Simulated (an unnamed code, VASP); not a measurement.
## Two plane-wave programs on RbBr

```
Rb Br
1.0
     0.00000    3.47210    3.47210
     3.47210    0.00000    3.47210
     3.47210    3.47210    0.00000
Rb Br
1 1
Direct
  0.00000 0.00000 0.00000
  0.50000 0.50000 0.50000
```

Alike in both runs: task single point; functional PBE; k mesh 7 × 7 × 7; occupations fermi-dirac, width 0.05 eV; no spin polarisation.

|  | VASP | unnamed code |
| --- | --- | --- |
| version | VASP 6.6.1 | unnamed code |
| potentials or method | VASP PAW PBE potentials, release 64 (Rb_sv, Br) | unnamed-code PAW |
| plane-wave cutoff (eV) | 500 | 420 |
| valence electrons in the cell | 16 | 16 |

VASP gave:

- gap on the k mesh at the Fermi level (eV): 4.26
- least direct gap on the mesh (eV): 4.26
- pressure (GPa): 0.4

**Question.** Estimate the unnamed code's values.

**Answer.** gap on the k mesh at the Fermi level (eV): 4.27; least direct gap on the mesh (eV): 4.27; pressure (GPa): 0.4.

Noted on the unnamed code's run: odd divisions of the mesh miss points on the zone boundary, where band edges often lie, so the gap on the mesh can be too wide.

Run times:

- unnamed code: 1.4 s of wall time on 1 thread of an Intel Xeon at 2.3 GHz, started by `dft run input.yaml --threads 1 --pin off --max-ram 3584MiB --backend cpu --events-out ev --progress --plain --runs-dir out`.

Each run was timed once on a shared host, so it is rough. A run may also have computed things that aren't shown. The unnamed code was a development build. These times show the scale of the cost.
